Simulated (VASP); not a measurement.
# Al2Cu: single point with LDA

Al2Cu:

```
Al Cu
1.0
    -1.88098    1.88098    3.03356
     1.88098   -1.88098    3.03356
     1.98803    1.98803   -3.03356
Al Cu
2 1
Direct
  0.75000 0.25000 0.50000
  0.25000 0.75000 0.50000
  0.50000 0.50000 0.00000
```

This cell differs from its parent crystal: strain +e along x and -e along y -0.0267, strain +e along z and -e/2 along x and y +0.0700.

```yaml
Program: VASP 6.6.1
Task: single point
Functional: LDA
Potentials_or_basis: VASP PAW LDA potentials, release 64 (Al, Cu)
Cutoff: 520 eV
k_mesh: 14 × 14 × 14
Occupations: gaussian, width 0.15 eV
Spin: no spin polarisation
Dipole_correction: no
Further_INCAR_settings: ALGO = Fast; EDIFF = 1e-07; NBANDS = 16
```

```
Pressure               : 1.8 GPa
Band gap on the k mesh : zero (an odd number of electrons rules out a gap without spin polarisation)
```

Stress tensor (GPa, compression positive):
```
 5.11 -4.22  0.00
-4.22  5.11  0.00
 0.00  0.00 -4.81
```

Levels at points of the mesh, in eV from the Fermi level:
```tsv
k point	band 7	band 8	band 9	band 10	band 11	band 12
(0.00, 0.00, 0.00)	2.35	2.40	3.04	3.08	3.42	3.89
(0.50, 0.00, 0.00)	-4.02	0.06	1.10	2.26	3.16	4.73
(0.50, 0.50, 0.00)	-3.65	-2.70	-2.15	-0.26	1.17	9.13
(0.00, 0.00, 0.50)	-3.77	-2.50	-1.54	0.43	1.57	8.71
(0.50, 0.50, 0.50)	-3.98	-1.75	-1.33	1.37	1.95	9.08
```

It took 7.3 min on 1 thread of Intel(R) Xeon(R) Platinum 8488C (Sapphire Rapids), on a shared host, peak memory 0.39 GiB.

Caveat: the cell differs from its parent crystal (strain +e along x and -e along y -0.0267, strain +e along z and -e/2 along x and y +0.0700); the stress differs along the axes, from -5 to 5 GPa.
